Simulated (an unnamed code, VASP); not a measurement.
One calculation of Li, two programs

The input INCAR:

```
SYSTEM = Li
ALGO     = Fast           ! electronic algorithm
EDIFF    = 1E-6           ! SCF threshold, eV
EDIFFG   = -0.01          ! ionic threshold
ENCUT    = 600            ! plane-wave cutoff, eV
GGA      = PE             ! functional
IBRION   = 2              ! ionic algorithm
ISIF     = 3              ! what is computed and relaxed
ISMEAR   = 0              ! smearing method
LASPH    = .TRUE.         ! aspherical terms in the spheres
LCHARG   = .FALSE.        ! write CHGCAR
LREAL    = .FALSE.        ! projectors in reciprocal space
LWAVE    = .FALSE.        ! write WAVECAR
NELM     = 80             ! most SCF steps
NSW      = 100            ! ionic steps
PREC     = Accurate       ! precision mode
SIGMA    = 0.1            ! smearing width, eV
```

File KPOINTS:

```
k-points
0
G
  12 12 16
  0 0 0
```

The input POSCAR:

```
Li
1.0
    2.4631048640     -4.2640472403      0.0000000000
    2.4631048640      4.2640472403      0.0000000000
    0.0000000000      0.0000000000      2.8915651824
Li
3
Direct
    0.6666360456      0.3333639544      0.5000000000
    0.3333639544      0.6666360456      0.5000000000
    0.0000000000      0.0000000000      0.0000000000
```

Input for the unnamed code:

```yaml
crystal:
  lattice:
    - [2.463104864, -4.2640472403, 0.0]
    - [2.463104864, 4.2640472403, 0.0]
    - [0.0, 0.0, 2.8915651824]
  atoms:
    - { symbol: Li, position: [0.6666360456, 0.3333639544, 0.5] }
    - { symbol: Li, position: [0.3333639544, 0.6666360456, 0.5] }
    - { symbol: Li, position: [0.0, 0.0, 0.0] }
basis:
  ecutwfc: 420
kpoints:
  mp_grid: { grid: [12, 12, 16] }
hamiltonian:
  xc: pbe
scf:
  occupations: { method: gaussian, width: 0.1 }
output:
  forces: true
  stress: true
  eigenvalues: true
  write_density: true
  write_potential: true
  elf: true
  volumetric_format: npy
relax:
  adjacent_minimum: "off"
  f_tol: 0.01
  max_steps: 80
  cell: { stress_tol: 0.05 }
```

Alike in both runs: task relaxation of cell and atoms; functional PBE; k mesh 12 × 12 × 16; occupations gaussian, width 0.1 eV; no spin polarisation.

```csv
,VASP,unnamed code
version,VASP 6.6.1,unnamed code
potentials or method,"VASP PAW PBE potentials, release 64 (Li_sv)","scalar-relativistic, plane waves, PAW"
plane-wave cutoff (eV),600,420
valence electrons in the cell,9,9
```

The unnamed code gave:

* gap on the k mesh at the Fermi level, each at its own relaxed structure (eV): none
* relaxed volume (Å³/atom): 20.26
* relaxed length of the cell vector where the two differ most in proportion (Å): 4.922

**Question.** Which values does VASP return?

**Answer.** gap on the k mesh at the Fermi level, each at its own relaxed structure (eV): none; relaxed volume (Å³/atom): 20.09; relaxed length of the cell vector where the two differ most in proportion (Å): 4.907.

A gap of «none» marks a metal or a gap that the smearing closes.

Noted on VASP's run: the cutoff is under 1.25 times that of the potentials, so the pressure is a little rough.

Run times:

|  | unnamed code | VASP |
| --- | --- | --- |
| wall time | 26 s | not given |
| run on | 1 thread | 1 core |
| processor | Intel Xeon Platinum 8488C (Sapphire Rapids) | Intel Xeon 6975P-C (Granite Rapids) |
| launch command | `dft run input.yaml --threads 1 --pin off --max-ram 2560MiB --backend cpu --events-out ev --progress --plain --runs-dir out` | `mpirun -np 1 vasp_std > vasp.out` |

Each run was timed once on a host shared with other jobs, which can slow it. The unnamed code's time covers its whole relaxation, of 3 steps. The unnamed code was a development build.
